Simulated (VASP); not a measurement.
Input of a VASP 6.6.1 run:

The input INCAR:

```
PREC = Accurate
ENCUT = 500
EDIFF = 1E-6
ISMEAR = 0
SIGMA = 0.01
LREAL = F
LASPH = T
NELM = 120
ALGO = Normal
ISIF = 2
LWAVE = F
LCHARG = F
GGA = PE
NBANDS = 15
GGA_COMPAT = F
```

The input KPOINTS:

```
Automatic mesh
0
Gamma
  4 4 4
```

The input POSCAR:

```
CsCl
1.0
    0.0000000000      3.9056403035      3.9056403035
    3.9056403035      0.0000000000      3.9056403035
    3.9056403035      3.9056403035      0.0000000000
Cs Cl
1 1
Direct
    0.0000000000      0.0000000000      0.0000000000
    0.2500000000      0.2500000000      0.2500000000
```

Potentials or basis: VASP PAW PBE potentials, release 64 (Cs_sv, Cl).

Launch:

```console
$ cat potpaw_PBE.64/Cs_sv/POTCAR potpaw_PBE.64/Cl/POTCAR > POTCAR
$ mpirun -np 1 vasp_std > vasp.out
```

Task: Estimate the band gap on the k mesh.

Result: 4.33 eV, indirect (least direct gap 4.56 eV).

Task: Estimate the pressure.

Result: 0.0 GPa.

Caveat: spin-orbit coupling is left out, which moves the levels of the heavy elements. As with any semilocal functional, this PBE gap is likely too small.

Run time: the PBE single point behind this (2 atoms in its input) took 15 s of wall time on one MPI rank of Intel Xeon Platinum 8488C (Sapphire Rapids). The host was shared with other jobs, which can slow a run.
